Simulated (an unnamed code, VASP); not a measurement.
# One calculation of AlN, two programs

The input INCAR:

```
  PREC = Accurate
  ENCUT = 520
  EDIFF = 1E-6
  ISMEAR = 0
  SIGMA = 0.05
  LREAL = F
  LASPH = T
  NELM = 80
  ALGO = Normal
  ISIF = 2
  LWAVE = F
  LCHARG = F
  GGA = PE
  NBANDS = 36
```

KPOINTS

```
regular mesh
0
Gamma
  8 8 2
```

File POSCAR:

```
AlN
1.0
    2.2015871003     -2.2015871003      0.0000000000
    2.2015871003      0.0000000000     -2.2015871003
   11.0079355015      7.7055548510      7.7055548510
Al N
6 6
Direct
    0.8021000000     -0.1979000000      0.3958000000
    0.2187666667      0.2187666667      0.2291333333
    0.3854333333      0.3854333333      0.5624666667
    0.5521000000      0.5521000000      0.8958000000
   -0.0312333333     -0.0312333333      0.7291333333
    0.6354333333      0.6354333333      0.0624666667
    0.4479333333      0.4479333333      0.4374666667
    0.8646000000     -0.1354000000      0.2708000000
    0.0312666667      0.0312666667      0.6041333333
    0.1979333333      0.1979333333      0.9374666667
   -0.3854000000     -0.3854000000      0.7708000000
    0.2812666667      0.2812666667      0.1041333333
```

Input for the unnamed code:

```yaml
crystal:
  lattice:
    - [2.2015871003, -2.2015871003, 0.0]
    - [2.2015871003, 0.0, -2.2015871003]
    - [11.0079355015, 7.705554851, 7.705554851]
  atoms:
    - { symbol: Al, position: [0.8021, -0.1979, 0.3958] }
    - { symbol: Al, position: [0.2187666667, 0.2187666667, 0.2291333333] }
    - { symbol: Al, position: [0.3854333333, 0.3854333333, 0.5624666667] }
    - { symbol: Al, position: [0.5521, 0.5521, 0.8958] }
    - { symbol: Al, position: [-0.0312333333, -0.0312333333, 0.7291333333] }
    - { symbol: Al, position: [0.6354333333, 0.6354333333, 0.0624666667] }
    - { symbol: "N", position: [0.4479333333, 0.4479333333, 0.4374666667] }
    - { symbol: "N", position: [0.8646, -0.1354, 0.2708] }
    - { symbol: "N", position: [0.0312666667, 0.0312666667, 0.6041333333] }
    - { symbol: "N", position: [0.1979333333, 0.1979333333, 0.9374666667] }
    - { symbol: "N", position: [-0.3854, -0.3854, 0.7708] }
    - { symbol: "N", position: [0.2812666667, 0.2812666667, 0.1041333333] }
basis:
  ecutwfc: 420
kpoints:
  mp_grid: { grid: [8, 8, 2] }
hamiltonian:
  xc: pbe
scf:
  occupations: { method: gaussian, width: 0.05 }
output:
  forces: true
  stress: true
  eigenvalues: true
```

Alike in both runs: task single point; functional PBE; k mesh 8 × 8 × 2; occupations gaussian, width 0.05 eV; no spin polarisation.

```csv
,VASP,unnamed code
version,VASP 6.6.1,unnamed code
potentials or method,"VASP PAW PBE potentials, release 64 (Al, N)","scalar-relativistic, plane waves, PAW"
plane-wave cutoff (eV),520,420
valence electrons in the cell,48,48
```

```csv
,VASP,unnamed code,unnamed code less VASP
gap on the k mesh at the Fermi level (eV),2.99,3.00,+0.008
least direct gap on the mesh (eV),3.31,3.30,-0.006
pressure (GPa),-1.4,-1.1,+0.27
"traceless stress, the component that is largest in VASP (GPa)",5.42,5.41,-0.002
rms of the force components (eV/Å),0.243,0.245,+0.0018
```

Atom by atom the forces differ by 0.004 eV/Å (rms over components).

Cost of the runs:

|  | unnamed code | VASP |
| --- | --- | --- |
| wall time | 7.3 s | not given |
| run on | 2 threads | 1 core |
| processor | Arm Neoverse V2 | AMD EPYC 7R13 |
| launch command | `dft run input.yaml --threads 2 --pin off --max-ram 5120MiB --backend cpu --events-out ev --progress --plain --runs-dir out` | `mpirun -np 1 vasp_std > vasp.out` |

Each run was timed once on a shared host, so it is rough. A run may also have computed things that aren't shown. The unnamed code was a development build. These times show the scale of the cost.
